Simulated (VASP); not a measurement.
CrGe3, 4 atoms in the cell. It takes space group P6/mmm (No. 191, hexagonal). Conventional cell: a = 5.463 Å, b = 5.463 Å, c = 2.816 Å, α = 90.00°, β = 90.00°, γ = 120.00°. Cr (site symmetry 6/mmm) has 6 Ge at 2.73 Å and 2 Cr at 2.82 Å within 3.6 Å. Ge (site symmetry mmm) has 6 Ge at 2.73 to 2.82 Å and 2 Cr at 2.73 Å within 3.6 Å. The cell was generated, and may not be a known phase.

```yaml
Program: VASP 6.6.1
Task: single point
Functional: PBE
Potentials_or_basis: VASP PAW PBE potentials, release 64 (Cr_pv, Ge_d)
Cutoff: 520 eV
k_mesh: 6 × 6 × 4
Occupations: gaussian, width 0.1 eV
Spin: collinear spin, ferromagnetic start
Starting_moments: "[3.0, 0.0, 0.0, 0.0] μB"
Dipole_correction: no
Further_INCAR_settings: ALGO = Normal; EDIFF = 1e-06; NBANDS = 39
```

Potentials or basis: VASP PAW PBE potentials, release 64 (Cr_pv, Ge_d).

Launch:

```bash
$ cat potpaw_PBE.64/Cr_pv/POTCAR potpaw_PBE.64/Ge_d/POTCAR > POTCAR
$ mpirun -np 1 vasp_std > vasp.out
```

Hardware: 1 thread of Intel(R) Xeon(R) 6975P-C (Granite Rapids), on a shared host.

Task: Estimate the wall time of this run.

Result: It took 73 s on 1 thread of Intel(R) Xeon(R) 6975P-C (Granite Rapids) (shared host), peak memory 0.27 GiB. Counts: scf iterations 16, k points 21.
